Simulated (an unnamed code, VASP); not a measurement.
**Two plane-wave programs on TaN**

```
CELL_PARAMETERS angstrom
3.39912 0.00000 0.00000
0.00000 3.39912 0.00000
0.00000 0.00000 4.97696
ATOMIC_POSITIONS crystal
Ta 0.00000 0.00000 0.00000
Ta 0.50000 0.50000 0.00000
N 0.50000 0.00000 0.26700
N 0.00000 0.50000 0.73300
```

Alike in both runs: task single point; functional PBE; k mesh 6 × 6 × 4; occupations gaussian, width 0.05 eV; collinear spin; Hubbard terms Ta d U = 4.0 eV.

```csv
,VASP,unnamed code
version,VASP 6.6.1,unnamed code
potentials or method,"VASP PAW PBE potentials, release 64 (Ta_sv_GW, N)","scalar-relativistic, plane waves, PAW"
plane-wave cutoff (eV),700,420
valence electrons in the cell,36,36
```

```csv
,VASP,unnamed code,unnamed code less VASP
gap on the k mesh at the Fermi level (eV),none,none,-
rms of the force components (eV/Å),0.932,1.130,+0.1982
```

The programs project onto different local orbitals, so the same U acts differently, and such runs can settle in different states. Atom by atom the forces differ by 0.198 eV/Å (rms over components). A gap of «none» marks a metal or a gap that the smearing closes. The unnamed code's warnings: filled band counts differ across k points, seeded moment not kept, specified occupation not kept, symmetry narrowed by occupation matrices.

Neither program's run includes spin-orbit coupling.

Cost of the runs:

- unnamed code: 40 s of wall time on 2 threads of an Arm Neoverse N1, started by `dft run input.yaml --threads 2 --pin off --max-ram 3072MiB --backend cpu --events-out ev --progress --plain --runs-dir out`.

Each run was timed once on a shared host, so it is rough. A time includes anything else that the run computed. The unnamed code was a development build.
